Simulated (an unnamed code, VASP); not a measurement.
Cd in VASP and in the unnamed code

Contents of INCAR:

```
ALGO = Fast ; EDIFF = 1E-7
EDIFFG = -0.05 ; ENCUT = 600
GGA = PE ; IBRION = 2
ISIF = 3 ; ISMEAR = 0
LASPH = T ; LCHARG = F
LREAL = F ; LWAVE = F
NELM = 60 ; NSW = 80
PREC = Accurate ; SIGMA = 0.1
```

KPOINTS

```
k-points
0
Gamma
  12 12 4
```

Contents of POSCAR:

```
Cd
1.0
    2.7272212630      0.0000000000      0.0000000000
   -1.3636106315      2.3618428955      0.0000000000
    0.0000000000      0.0000000000      4.4135733510
Cd
2
Direct
    0.3333333333      0.6666666667      0.2500000000
    0.6666666667      0.3333333333      0.7500000000
```

Input for the unnamed code:

```yaml
crystal:
  lattice:
    - [2.727221263, 0.0, 0.0]
    - [-1.3636106315, 2.3618428955, 0.0]
    - [0.0, 0.0, 4.413573351]
  atoms:
    - { symbol: Cd, position: [0.3333333333, 0.6666666667, 0.25] }
    - { symbol: Cd, position: [0.6666666667, 0.3333333333, 0.75] }
basis:
  ecutwfc: 420
kpoints:
  mp_grid: { grid: [12, 12, 4] }
hamiltonian:
  xc: pbe
scf:
  occupations: { method: gaussian, width: 0.1 }
output:
  forces: true
  stress: true
  eigenvalues: true
relax:
  adjacent_minimum: "off"
  f_tol: 0.05
  max_steps: 60
  cell: { stress_tol: 0.5 }
```

Alike in both runs: task relaxation of cell and atoms; functional PBE; k mesh 12 × 12 × 4; occupations gaussian, width 0.1 eV; no spin polarisation.

|  | VASP | unnamed code |
| --- | --- | --- |
| version | VASP 6.6.1 | unnamed code |
| potentials or method | VASP PAW PBE potentials, release 64 (Cd), cutoff 600 eV | scalar-relativistic, plane waves, PAW |
| valence electrons in the cell | 24 | 40 |

|  | VASP | unnamed code | unnamed code less VASP |
| --- | --- | --- | --- |
| gap on the k mesh at the Fermi level, each at its own relaxed structure (eV) | none | none | - |
| relaxed volume (Å³/atom) | 22.59 | 22.83 | +0.239 |
| relaxed cell length with the largest relative difference (Å) | 5.668 | 5.772 | +0.1037 |

A gap of «none» marks a metal or a gap that the smearing closes. VASP's potentials hold 24 valence electrons a cell and the unnamed code's 40, so a difference there can come from the potentials and not from the codes.

Noted on VASP's run: the volume moved by over 15 %.

Run times:

- unnamed code: 44 s of wall time on 1 thread of an Intel Xeon at 2.7 GHz, started by `dft run input.yaml --threads 1 --pin off --max-ram 2560MiB --backend cpu --events-out ev --progress --plain --runs-dir out`.

Each time is that of a single run on a shared host, so it is rough. The unnamed code's time covers its whole relaxation, of 17 steps. The unnamed code was a development build.
